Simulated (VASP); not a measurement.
# N (P4_2/mnm) in VASP: notebook

The runs below take N through single point, with PBEsol.

All numbers are computed with VASP 6.6.1; they aren't measurements. Logs are shortened: lines on timing, memory, paths and dates and some standing lists are left out, and cuts for length are marked.

### Step 1. The cell of the first run

The structure is tetragonal, space group P4_2/mnm (No. 136). The conventional cell has a = 4.084 Å, b = 4.084 Å, c = 5.346 Å, α = 90.00°, β = 90.00°, γ = 90.00°. N (site symmetry m2m) has 1 N at 1.11 Å within 1.5 Å.

### Step 2. Single point, PBEsol

INCAR

```
SYSTEM = N
ALGO = Normal
EDIFF = 1E-6
ENCUT = 1330
GGA = PS
GGA_COMPAT = .FALSE.
ISIF = 2
ISMEAR = 0
LASPH = .TRUE.
LCHARG = .FALSE.
LREAL = .FALSE.
LWAVE = .FALSE.
NBANDS = 18
NELM = 120
PREC = Accurate
SIGMA = 0.05
```

KPOINTS

```
k-points
0
G
  6 6 4
  0 0 0
```

POSCAR

```
N
1.0
    4.0840619700      0.0000000000      0.0000000000
    0.0000000000      4.0840619700      0.0000000000
    0.0000000000      0.0000000000      5.3459132500
N
4
Direct
    0.9042752000      0.9042752000      0.0000000000
    0.5957248000      0.4042752000      0.5000000000
    0.0957248000      0.0957248000      0.0000000000
    0.4042752000      0.5957248000      0.5000000000
```

Potentials or basis: VASP PAW PBE potentials, release 64 (N_h).

On the command line:

```console
> cat potpaw_PBE.64/N_h/POTCAR > POTCAR
> mpirun -np 1 vasp_std > vasp.out
```

OUTCAR:

```text
SYSTEM = N
   EDIFF = 1E-6
   ENCUT = 1330
   GGA = PS
   ISIF = 2
   ISMEAR = 0
   LASPH = .TRUE.
   LREAL = .FALSE.
   NELM = 120
   PREC = Accurate

 ion  position               nearest neighbor table
   1  0.904  0.904  0.000-   3 1.11
   2  0.596  0.404  0.500-   4 1.11
   3  0.096  0.096  0.000-   1 1.11
   4  0.404  0.596  0.500-   2 1.11

  LATTYP: Found a simple tetragonal cell.
 ALAT       =     4.0840619700
 C/A-ratio  =     1.3089696702

  Lattice vectors:

 A1 = (   4.0840619700,   0.0000000000,   0.0000000000)
 A2 = (   0.0000000000,   4.0840619700,   0.0000000000)
 A3 = (   0.0000000000,   0.0000000000,   5.3459132500)

Analysis of symmetry for initial positions (statically):
=====================================================================
 Subroutine PRICEL returns:
 Original cell was already a primitive cell.

 Routine SETGRP: Setting up the symmetry group for a
 simple tetragonal supercell.

 Subroutine GETGRP returns: Found 16 space group operations
 (whereof  8 operations were pure point group operations)
 out of a pool of 16 trial point group operations.

The static configuration has the point symmetry D_2h.
 The point group associated with its full space group is D_4h.

Analysis of symmetry for dynamics (positions and initial velocities):
=====================================================================
 Subroutine PRICEL returns:
 Original cell was already a primitive cell.

 Routine SETGRP: Setting up the symmetry group for a
 simple tetragonal supercell.

 Subroutine GETGRP returns: Found 16 space group operations
 (whereof  8 operations were pure point group operations)
 out of a pool of 16 trial point group operations.

The dynamic configuration has the point symmetry D_2h.
 The point group associated with its full space group is D_4h.

 Subroutine INISYM returns: Found 16 space group operations
 (whereof  8 operations are pure point group operations),
 and found     1 'primitive' translations

----------------------------------------------------------------------------------------

                                     Primitive cell

  volume of cell :      89.1675

  direct lattice vectors                    reciprocal lattice vectors
     4.084061970  0.000000000  0.000000000     0.244854267  0.000000000  0.000000000
     0.000000000  4.084061970  0.000000000     0.000000000  0.244854267  0.000000000
     0.000000000  0.000000000  5.345913250     0.000000000  0.000000000  0.187058778

  length of vectors
     4.084061970  4.084061970  5.345913250     0.244854267  0.244854267  0.187058778

  position of ions in fractional coordinates (direct lattice)
     0.904275200  0.904275200  0.000000000
     0.595724800  0.404275200  0.500000000
     0.095724800  0.095724800  0.000000000
     0.404275200  0.595724800  0.500000000

  ion indices of the primitive-cell ions
   primitive index   ion index
                 1           1
                 2           2
                 3           3
                 4           4

----------------------------------------------------------------------------------------

 KPOINTS: k-points

Automatic generation of k-mesh.
 Grid dimensions read from file:
 generate k-points for:    6    6    4

 Generating k-lattice:

  Cartesian coordinates                     Fractional coordinates (reciprocal lattice)
     0.040809044  0.000000000  0.000000000     0.166666667  0.000000000  0.000000000
     0.000000000  0.040809044  0.000000000     0.000000000  0.166666667  0.000000000
     0.000000000  0.000000000  0.046764695     0.000000000  0.000000000  0.250000000

  Length of vectors
     0.040809044  0.040809044  0.046764695

  Shift w.r.t. Gamma in fractional coordinates (k-lattice)
     0.000000000  0.000000000  0.000000000

 Subroutine IBZKPT returns following result:
 ===========================================

 Found     30 irreducible k-points:

 Following reciprocal coordinates:
            Coordinates               Weight
  0.000000  0.000000  0.000000      1.000000
  0.166667  0.000000  0.000000      4.000000
  0.333333  0.000000  0.000000      4.000000
  0.500000  0.000000  0.000000      2.000000
  0.166667  0.166667  0.000000      4.000000
  0.333333  0.166667  0.000000      8.000000
[... 16 lines left out ...]
  0.333333  0.000000  0.500000      4.000000
  0.500000  0.000000  0.500000      2.000000
 [... further k-points ...]
   k-points           NKPTS =     30   k-points in BZ     NKDIM =     30   number of bands    NBANDS=     18
   number of dos      NEDOS =    301   number of ions     NIONS =      4
   total plane-waves  NPLWV = 160000
   dimension x,y,z NGX =    50 NGY =   50 NGZ =   64
   dimension x,y,z NGXF=   100 NGYF=  100 NGZF=  128
   ions per type =               4
   NGX,Y,Z   is equivalent  to a cutoff of  20.35, 20.35, 19.90 a.u.
   NGXF,Y,Z  is equivalent  to a cutoff of  40.71, 40.71, 39.81 a.u.
 SYSTEM =  N
   PREC   = accura    normal or accurate (medium, high low for compatibility)
   ISTART =      0    job   : 0-new  1-cont  2-samecut
   ICHARG =      2    charge: 1-file 2-atom 10-const
   ISPIN  =      1    spin polarized calculation?
   LNONCOLLINEAR =      F non collinear calculations
   LSORBIT =      F    spin-orbit coupling
   LASPH  =      T    aspherical Exc in radial PAW
   ENCUT  = 1330.0 eV  97.75 Ry    9.89 a.u.  12.14 12.14 15.90*2*pi/ulx,y,z
   NELM   =    120;   NELMIN=  2; NELMDL= -5     # of ELM steps
   EDIFF  = 0.1E-05   stopping-criterion for ELM
   LREAL  =      F    real-space projection
   EDIFFG = 0.1E-04   stopping-criterion for IOM
   NSW    =      0    number of steps for IOM
   IBRION =     -1    ionic relax: 0-MD 1-quasi-New 2-CG
   NFREE  =      0    steps in history (QN), initial steepest desc. (CG)
   ISIF   =      2    stress and relaxation
   ISYM   =      2    0-nonsym 1-usesym 2-fastsym
   POTIM  = 0.5000    time-step for ionic-motion
   TEBEG  =    0.0;   TEEND  =   0.0 temperature during run
   PSTRESS=    0.0 pullay stress
   NELECT =      20.0000    total number of electrons
   NUPDOWN=      -1.0000    fix difference up-down
   EMIN   =  10.00;   EMAX   =-10.00  energy-range for DOS
   EFERMI =   0.00;   METHOD = LEGACY
   ISMEAR =     0;   SIGMA  =   0.05  broadening in eV -4-tet -1-fermi 0-gaus
   EFERMI_NEDOS =   21; number of points for ismear=-14 and -15
   IALGO  =     38    algorithm
   IMIX   =      4    mixing-type and parameters
     AMIX     =   0.40;   BMIX     =  1.00
     AMIX_MAG =   1.60;   BMIX_MAG =  1.00
  volume/ion in A,a.u.               =      22.29       150.43
  Fermi-wavevector in a.u.,A,eV,Ry     =   0.994678  1.879669 13.461399  0.989385
  Thomas-Fermi vector in A             =   2.126646
   LORBIT       =      0    0 simple, 1 ext, 2 COOP (PROOUT), +10 PAW based schemes
   GGA     = PS    functional components
   LHFCALC =     F    Hartree Fock is set to
   AEXX    =    0.0000 exact exchange contribution
   IVDW    =     0    specifies the selected vdW correction
   LEPSILON=     F    determine dielectric tensor
   LRPA    =     F    only Hartree local field effects (RPA)
 non-spin polarized calculation
 Gauss-broadening in eV      SIGMA  =   0.05
  energy-cutoff  :     1330.00
  volume of cell :       89.17
 maximum number of plane-waves:      9868
 NGX is ok and might be reduce to    50

 number of electron      20.0000000 magnetization

 Free energy of the ion-electron system (eV)
  ---------------------------------------------------
  ext. energy  EPLUGINS =         0.00000000
  ---------------------------------------------------
  free energy    TOTEN  =       -34.48414359 eV

  energy without entropy =      -34.48414359  energy(sigma->0) =      -34.48414359

 E-fermi :  -5.7972     XC(G=0):  -6.5057

 val. band max:       -6.1031940691   @ k =   0.5000   0.5000   0.5000
 cond. band min:       0.7768213367   @ k =   0.0000   0.0000   0.0000
 fundamental gap:      6.8800154058
 Fermi energy:        -5.7972209365

 k-point     1 :       0.0000    0.0000    0.0000
  band No.  band energies     occupation
      1     -24.2909      2.00000
      2     -24.2255      2.00000
      3      -9.4630      2.00000
      4      -9.4630      2.00000
      5      -8.1143      2.00000
      6      -7.5398      2.00000
[... 10 lines left out ...]
     17       7.9573      0.00000
     18      11.7743      0.00000

 k-point     2 :       0.1667    0.0000    0.0000
  band No.  band energies     occupation
      1     -24.2834      2.00000
      2     -24.2267      2.00000
      3      -9.5265      2.00000
      4      -9.5229      2.00000
      5      -8.0621      2.00000
      6      -7.6761      2.00000
[... 10 lines left out ...]
     17       8.1242      0.00000
     18      10.6064      0.00000

 k-point     3 :       0.3333    0.0000    0.0000
  band No.  band energies     occupation
      1     -24.2651      2.00000
      2     -24.2324      2.00000
      3      -9.6497      2.00000
      4      -9.6450      2.00000
      5      -7.9236      2.00000
      6      -7.7700      2.00000
[... 10 lines left out ...]
     17       8.6241      0.00000
     18       9.8070      0.00000

 k-point     4 :       0.5000    0.0000    0.0000
  band No.  band energies     occupation
      1     -24.2456      2.00000
      2     -24.2456      2.00000
      3      -9.7079      2.00000
      4      -9.7079      2.00000
      5      -7.7487      2.00000
      6      -7.7487      2.00000
[... 10 lines left out ...]
     17       9.4434      0.00000
     18       9.4434      0.00000

 k-point     5 :       0.1667    0.1667    0.0000
  band No.  band energies     occupation
      1     -24.2764      2.00000
      2     -24.2274      2.00000
      3      -9.5902      2.00000
      4      -9.5695      2.00000
      5      -8.0146      2.00000
      6      -7.7540      2.00000
[... 10 lines left out ...]
     17       8.2931      0.00000
     18      10.3201      0.00000

 k-point     6 :       0.3333    0.1667    0.0000
  band No.  band energies     occupation
      1     -24.2598      2.00000
      2     -24.2314      2.00000
      3      -9.7006      2.00000
      4      -9.6816      2.00000
      5      -7.8900      2.00000
      6      -7.8227      2.00000
[... 10 lines left out ...]
     17       8.7964      0.00000
     18       9.3898      0.00000

 k-point     7 :       0.5000    0.1667    0.0000
  band No.  band energies     occupation
      1     -24.2425      2.00000
      2     -24.2425      2.00000
      3      -9.7467      2.00000
      4      -9.7467      2.00000
      5      -7.7996      2.00000
      6      -7.7996      2.00000
[... 10 lines left out ...]
     17       9.3959      0.00000
     18       9.3960      0.00000

 k-point     8 :       0.3333    0.3333    0.0000
  band No.  band energies     occupation
      1     -24.2476      2.00000
      2     -24.2312      2.00000
      3      -9.7904      2.00000
      4      -9.7728      2.00000
      5      -7.8811      2.00000
      6      -7.8128      2.00000
[... 10 lines left out ...]
     17       8.7245      0.00000
     18       8.7659      0.00000
[... 229 lines left out ...]
     17       8.6179      0.00000
     18       8.6179      0.00000

 k-point    20 :       0.5000    0.5000    0.2500
  band No.  band energies     occupation
      1     -24.2331      2.00000
      2     -24.2331      2.00000
      3      -9.8561      2.00000
      4      -9.8561      2.00000
      5      -7.9199      2.00000
      6      -7.9199      2.00000
[... 10 lines left out ...]
     17       8.1417      0.00000
     18       8.1417      0.00000

 k-point    21 :       0.0000    0.0000    0.5000
  band No.  band energies     occupation
      1     -24.2580      2.00000
      2     -24.2580      2.00000
      3      -9.4532      2.00000
      4      -9.4532      2.00000
      5      -7.9435      2.00000
      6      -7.9435      2.00000
[... 10 lines left out ...]
     17      10.4038      0.00000
     18      10.4038      0.00000

 k-point    22 :       0.1667    0.0000    0.5000
  band No.  band energies     occupation
      1     -24.2548      2.00000
      2     -24.2548      2.00000
      3      -9.5254      2.00000
      4      -9.5254      2.00000
      5      -7.9261      2.00000
      6      -7.9261      2.00000
[... 10 lines left out ...]
     17       9.9576      0.00000
     18       9.9576      0.00000

 k-point    23 :       0.3333    0.0000    0.5000
  band No.  band energies     occupation
      1     -24.2484      2.00000
      2     -24.2484      2.00000
      3      -9.6634      2.00000
      4      -9.6634      2.00000
      5      -7.8962      2.00000
      6      -7.8962      2.00000
[... 10 lines left out ...]
     17       9.0011      0.00000
     18       9.0011      0.00000

 k-point    24 :       0.5000    0.0000    0.5000
  band No.  band energies     occupation
      1     -24.2452      2.00000
      2     -24.2452      2.00000
      3      -9.7295      2.00000
      4      -9.7295      2.00000
      5      -7.8834      2.00000
      6      -7.8834      2.00000
[... 10 lines left out ...]
     17       8.4792      0.00000
     18       8.4792      0.00000

 [... further k-points ...]

------------------------ aborting loop because EDIFF is reached ----------------------------------------

  FORCE on cell =-STRESS in cart. coord.  units (eV):
  Direction    XX          YY          ZZ          XY          YZ          ZX
  --------------------------------------------------------------------------------------
  -------------------------------------------------------------------------------------
  Total       -0.6434938     -0.6434938      0.1297293     -0.0000000      0.0000000      0.0000000
  in kB      -11.5624108    -11.5624108      2.3309982     -0.0000000      0.0000000      0.0000000
  external PRESSURE =      -6.9312744 kB  Pullay stress =       0.0000000 kB

 VOLUME and BASIS-vectors are now :
 -----------------------------------------------------------------------------
  energy-cutoff  :     1330.00
  volume of cell :       89.17
      direct lattice vectors                 reciprocal lattice vectors
     4.084061970  0.000000000  0.000000000     0.244854267  0.000000000  0.000000000
     0.000000000  4.084061970  0.000000000     0.000000000  0.244854267  0.000000000
     0.000000000  0.000000000  5.345913250     0.000000000  0.000000000  0.187058778

 POSITION                                       TOTAL-FORCE (eV/Angst)
 -----------------------------------------------------------------------------------
      3.69312      3.69312      0.00000         0.489005      0.489005     -0.000000
      2.43298      1.65108      2.67296        -0.489005      0.489005      0.000000
      0.39095      0.39095      0.00000        -0.489005     -0.489005      0.000000
      1.65108      2.43298      2.67296         0.489005     -0.489005      0.000000
 -----------------------------------------------------------------------------------
    total drift:                                0.000000      0.000000     -0.000000

  FREE ENERGIE OF THE ION-ELECTRON SYSTEM (eV)
  ---------------------------------------------------
  free  energy   TOTEN  =       -34.4841435922 eV

  energy  without entropy=      -34.4841435922  energy(sigma->0) =      -34.48414359
```

Run time: 2.4 min. Hardware: 1 thread of Intel Xeon Platinum 8259CL at 2.50GHz (Skylake/Cascade Lake), shared host; peak memory 0.46 GiB.

Results:

| Quantity | Value |
| --- | --- |
| Free energy | -34.4841 eV |
| Pressure | -0.7 GPa |
| Largest force | 0.692 eV/Å |
| Band gap on the k mesh | 6.88 eV (least direct gap 7.08 eV) |

Forces on the atoms (eV/Å):
```
N    0.489  0.489  0.000
N   -0.489  0.489  0.000
N   -0.489 -0.489  0.000
N    0.489 -0.489  0.000
```

Caveat: this functional lacks dispersion, which holds the molecules together, so the pressure and a relaxed volume are unreliable; the PAW data sets were made with another functional, which shifts forces and pressure a little. A k mesh can miss the band edges.

### Step 3. Single point, PBEsol

INCAR

```
PREC = Accurate
ENCUT = 1330
EDIFF = 1E-6
ISMEAR = 0
SIGMA = 0.05
LREAL = False
LASPH = True
NELM = 120
ALGO = Normal
ISIF = 2
LWAVE = False
LCHARG = False
GGA = PS
NBANDS = 18
GGA_COMPAT = False
```

KPOINTS

```
regular mesh
0
Gamma
  6 6 6
```

POSCAR is that of step 2.

Potentials or basis: VASP PAW PBE potentials, release 64 (N_h).

On the command line:

```console
> cat potpaw_PBE.64/N_h/POTCAR > POTCAR
> mpirun -np 1 vasp_std > vasp.out
```

Wall time 1.8 min (1 thread of Intel Xeon 6975P-C (Granite Rapids), shared host); peak memory 0.49 GiB.

It converged, with:

```
Free energy            : -34.4842 eV
Pressure               : -0.7 GPa
Largest force          : 0.692 eV/Å
Band gap on the k mesh : 6.88 eV (least direct gap 7.08 eV)
```

Forces on the atoms (eV/Å):
```
N    0.489  0.489  0.000
N   -0.489  0.489  0.000
N   -0.489 -0.489  0.000
N    0.489 -0.489  0.000
```

Stress tensor (GPa, compression positive):
```
-1.16  0.00  0.00
 0.00 -1.16  0.00
 0.00  0.00  0.23
```

Levels at points of the mesh, in eV from the valence-band top:
```
           k point  band 7  band 8  band 9  band 10  band 11  band 12  band 13  band 14
(0.00, 0.00, 0.00)   -1.44   -1.34   -1.00    -0.20     6.88     7.76     8.13     8.13
(0.50, 0.00, 0.00)   -1.64   -1.64   -0.23    -0.23     7.92     7.92     7.93     7.93
(0.50, 0.50, 0.00)   -1.59   -1.59   -0.03    -0.03     7.69     7.69     8.68     8.68
(0.00, 0.00, 0.50)   -1.45   -1.45   -0.43    -0.43     7.30     7.30     8.12     8.12
(0.50, 0.00, 0.50)   -1.44   -1.44   -0.29    -0.29     7.55     7.55     8.23     8.23
(0.50, 0.50, 0.50)   -1.63   -1.63    0.00     0.00     7.72     7.72     8.68     8.68
```

Caveat: this functional lacks dispersion, which holds the molecules together, so the pressure and a relaxed volume are unreliable; the PAW data sets were made with another functional, which shifts forces and pressure a little. A k mesh can miss the band edges.
